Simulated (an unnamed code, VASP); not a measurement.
## SnO: VASP beside the unnamed code

```
CELL_PARAMETERS angstrom
3.82017 0.00000 0.00000
0.00000 3.82017 0.00000
0.00000 0.00000 22.22607
ATOMIC_POSITIONS crystal
Sn 0.50000 0.00000 0.20246
Sn 0.00000 0.50000 0.30878
Sn 0.37500 0.00000 0.50000
Sn 0.87500 0.50000 0.60632
O 0.00000 0.00000 0.25562
O 0.50000 0.50000 0.25562
O 0.87500 0.00000 0.55316
O 0.37500 0.50000 0.55316
```

Alike in both runs: task single point; functional PBE; dispersion D3(BJ); k mesh 7 × 7 × 1; occupations gaussian, width 0.05 eV; no spin polarisation.

|  | VASP | unnamed code |
| --- | --- | --- |
| version | VASP 6.6.1 | unnamed code |
| potentials or method | VASP PAW PBE potentials, release 64 (Sn_d, O) | scalar-relativistic, plane waves, PAW |
| plane-wave cutoff (eV) | 520 | 420 |
| valence electrons in the cell | 80 | 80 |

VASP gave:

* gap on the k mesh at the Fermi level (eV): 2.58
* least direct gap on the mesh (eV): 2.60
* rms of the force components (eV/Å): 0.057

Which values does the unnamed code return?

gap on the k mesh at the Fermi level (eV): 2.62; least direct gap on the mesh (eV): 2.64; rms of the force components (eV/Å): 0.025.

How long it took:

- unnamed code: 31 s of wall time on 1 thread of an Arm Neoverse V1, started by `dft run input.yaml --threads 1 --pin off --max-ram 3072MiB --backend cpu --events-out ev --progress --plain --runs-dir out`.

Each run was timed once on a shared host, so it is rough. A run may also have computed things that aren't shown. The unnamed code was a development build.
